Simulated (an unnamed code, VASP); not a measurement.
**Two plane-wave programs on Re**

INCAR

```
SYSTEM = Re
PREC     = Accurate       ! precision mode
ENCUT    = 600            ! plane-wave cutoff, eV
EDIFF    = 1E-6           ! SCF threshold, eV
ISMEAR   = -1             ! smearing method
SIGMA    = 0.1            ! smearing width, eV
LREAL    = .False.        ! projectors in reciprocal space
LASPH    = .True.         ! aspherical terms in the spheres
NELM     = 120            ! most SCF steps
ALGO     = Normal         ! electronic algorithm
ISIF     = 2              ! what is computed and relaxed
LWAVE    = .False.        ! write WAVECAR
LCHARG   = .False.        ! write CHGCAR
GGA      = CA             ! functional
NBANDS   = 14             ! bands
GGA_COMPAT= .False.
```

KPOINTS

```
Automatic mesh
0
Gamma
  3 3 2
  0 0 0
```

The input POSCAR:

```
Re
1.0
    2.7391880258      0.0000000000      0.0000000000
   -1.3695940129      2.3722064161      0.0000000000
    0.0000000000      0.0000000000      4.4118668232
Re
2
Direct
    0.3333333333      0.6666666667      0.2500000000
    0.6666666667      0.3333333333      0.7500000000
```

Input for the unnamed code:

```yaml
crystal:
  lattice:
    - [2.7391880258, 0.0, 0.0]
    - [-1.3695940129, 2.3722064161, 0.0]
    - [0.0, 0.0, 4.4118668232]
  atoms:
    - { symbol: Re, position: [0.3333333333, 0.6666666667, 0.25] }
    - { symbol: Re, position: [0.6666666667, 0.3333333333, 0.75] }
hamiltonian:
  xc: lda
  pseudopotentials:
    kind: paw
    paw:
      Re: "pseudopotentials/Re.paw"
basis:
  ecutwfc: 420
  fft_grid_basis: typed
kpoints:
  mp_grid: { grid: [3, 3, 2], shift: [0, 0, 0] }
magnetization:
  spin_polarized: false
scf:
  occupations: { method: fermi_dirac, width: 0.1 }
  lower_state_search: "off"
output:
  stress: true
```

Alike in both runs: task single point; functional LDA; k mesh 3 × 3 × 2; occupations fermi-dirac, width 0.1 eV; no spin polarisation.

|  | VASP | unnamed code |
| --- | --- | --- |
| version | VASP 6.6.1 | unnamed code |
| potentials or method | VASP PAW LDA potentials, release 64 (Re), cutoff 600 eV | plane waves (420 eV) with PAW, scalar-relativistic |
| valence electrons in the cell | 14 | 30 |

The unnamed code gave:

* pressure (GPa): 11.3
* traceless stress, the component that is largest in VASP (GPa): 2.64

Estimate VASP's values.

pressure (GPa): 12.9; traceless stress, the component that is largest in VASP (GPa): 2.60.

LDA's correlation is that of Perdew and Zunger in VASP and of Perdew and Wang (1992) in the unnamed code. VASP's potentials hold 14 valence electrons a cell and the unnamed code's 30, so a difference there can come from the potentials and not from the codes.

The k mesh is coarse, so the values compare programs but aren't converged. Neither program's run includes spin-orbit coupling.

Cost of the runs:

|  | unnamed code | VASP |
| --- | --- | --- |
| wall time | 0.28 s | not given |
| run on | 2 threads | 1 core |
| processor | Intel Xeon 6975P-C (Granite Rapids) | Intel Xeon 6975P-C |
| launch command | `dft run input.yaml --threads 2 --pin off --max-ram 5120MiB --backend cpu --events-out ev --progress --plain --runs-dir out` | `mpirun -np 1 vasp_std > vasp.out` |

Each run was timed once on a host shared with other jobs, which can slow it. A run may also have computed things that aren't shown. The unnamed code was a development build.
